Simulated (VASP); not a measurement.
Write the native input for VASP 6.6.1 that does the following.

| Property | Result |
| --- | --- |
| Task | single point |
| Functional | PBE |
| Potentials or basis | VASP PAW PBE potentials, release 64 (S, Mo_sv, N, O) |
| Cutoff | 520 eV |
| k mesh | 5 × 5 × 1 |
| Occupations | fermi-dirac, width 0.05 eV |
| Spin | no spin polarisation |
| Dipole correction | yes |
| Further INCAR settings | ALGO = Normal; EDIFF = 1e-06; NBANDS = 70 |

The structure of Mo4S8NO lies in POSCAR:

```
Mo4S8NO
1.0
    6.3260014271      0.0000000000      0.0000000000
   -3.1630007137      5.4784779403      0.0000000000
    0.0000000000      0.0000000000     22.1634933650
S Mo N O
8 4 1 1
Direct
    0.6666666667      0.3333333333      0.3609539285
    0.6666666667      0.8333333333      0.3609539285
    0.1666666667      0.3333333333      0.3609539285
    0.1666666667      0.8333333333      0.3609539285
    0.6666666667      0.3333333333      0.4964692697
    0.6666666667      0.8333333333      0.4964692697
    0.1666666667      0.3333333333      0.4964692697
    0.1666666667      0.8333333333      0.4964692697
    0.3333333333      0.1666666667      0.4287254131
    0.3333333333      0.6666666667      0.4287254131
    0.8333333333      0.1666666667      0.4287254131
    0.8333333333      0.6666666667      0.4287254131
    0.1666666667      0.8333333333      0.6164864509
    0.1666666667      0.8333333333      0.6688247706
```

The input as run:

INCAR

```
PREC     = Accurate       # precision mode
ENCUT    = 520            # plane-wave cutoff, eV
EDIFF    = 1E-6           # SCF threshold, eV
ISMEAR   = -1             # smearing method
SIGMA    = 0.05           # smearing width, eV
LREAL    = False          # projectors in reciprocal space
LASPH    = True           # aspherical terms in the spheres
NELM     = 60             # most SCF steps
ALGO     = Normal         # electronic algorithm
ISIF     = 2              # what is computed and relaxed
LWAVE    = False          # write WAVECAR
LCHARG   = False          # write CHGCAR
LDIPOL   = True         
IDIPOL   = 3            
DIPOL    = 0.5 0.5 0.459
GGA      = PE             # functional
NBANDS   = 70             # bands
```

KPOINTS

```
regular mesh
0
Gamma
  5 5 1
```

Potentials or basis: VASP PAW PBE potentials, release 64 (S, Mo_sv, N, O).

Run with:

```sh
$ cat potpaw_PBE.64/S/POTCAR potpaw_PBE.64/Mo_sv/POTCAR potpaw_PBE.64/N/POTCAR potpaw_PBE.64/O/POTCAR > POTCAR
$ mpirun -np 1 vasp_std > vasp.out
```

It gave:

* Largest force: 1.403 eV/Å
* Band gap on the k mesh: zero (an odd number of electrons rules out a gap without spin polarisation)

Caveat: the standard files for N, O and F lose accuracy on very short bonds; an odd number of electrons without spin polarisation forces a metal; a magnetic or distorted state may lie lower.

Run time: 17 min on 1 thread of Intel(R) Xeon(R) Processor (Emerald Rapids) (shared host), peak memory 0.94 GiB.
